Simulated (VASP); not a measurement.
# Ir: single point with PBE

Crystal: Ir.

```
Ir
1.0
     2.75138    0.00000    0.00000
    -1.37569    2.38276    0.00000
     0.00000    0.00000    4.10531
Ir
2
Direct
  0.66667 0.33333 0.75000
  0.33333 0.66667 0.25000
```

This isn't the form of Ir at room conditions, which is fcc.

```yaml
Program: VASP 6.6.1
Task: single point
Functional: PBE
Potentials_or_basis: VASP PAW PBE potentials, release 64 (Ir)
Cutoff: 500 eV
k_mesh: 22 × 22 × 15
Occupations: gaussian, width 0.15 eV
Spin: no spin polarisation
Dipole_correction: no
Further_INCAR_settings: ALGO = Normal; EDIFF = 1e-06; NBANDS = 16
```

```yaml
Pressure: 38.4 GPa
Band_gap_on_the_k_mesh: zero (bands 9 and 10 overlap by 3.27 eV)
```

Stress tensor (GPa, compression positive):
```
26.02  0.00  0.00
 0.00 26.02  0.00
 0.00  0.00 63.09
```

Levels at points of the mesh, in eV from the Fermi level:
| k point | band 7 | band 8 | band 9 | band 10 | band 11 | band 12 |
| --- | --- | --- | --- | --- | --- | --- |
| (0.00, 0.00, 0.00) | -3.40 | -3.37 | -3.37 | -0.06 | 0.21 | 0.21 |
| (0.50, 0.00, 0.00) | -2.71 | 0.12 | 0.82 | 1.45 | 2.80 | 4.18 |

It took 72 s on 1 thread of Intel(R) Xeon(R) Platinum 8488C (Sapphire Rapids), on a shared host, peak memory 0.25 GiB.

Caveat: the stress differs along the axes, from 26 to 63 GPa; spin-orbit coupling is left out, which moves the levels of the heavy elements.
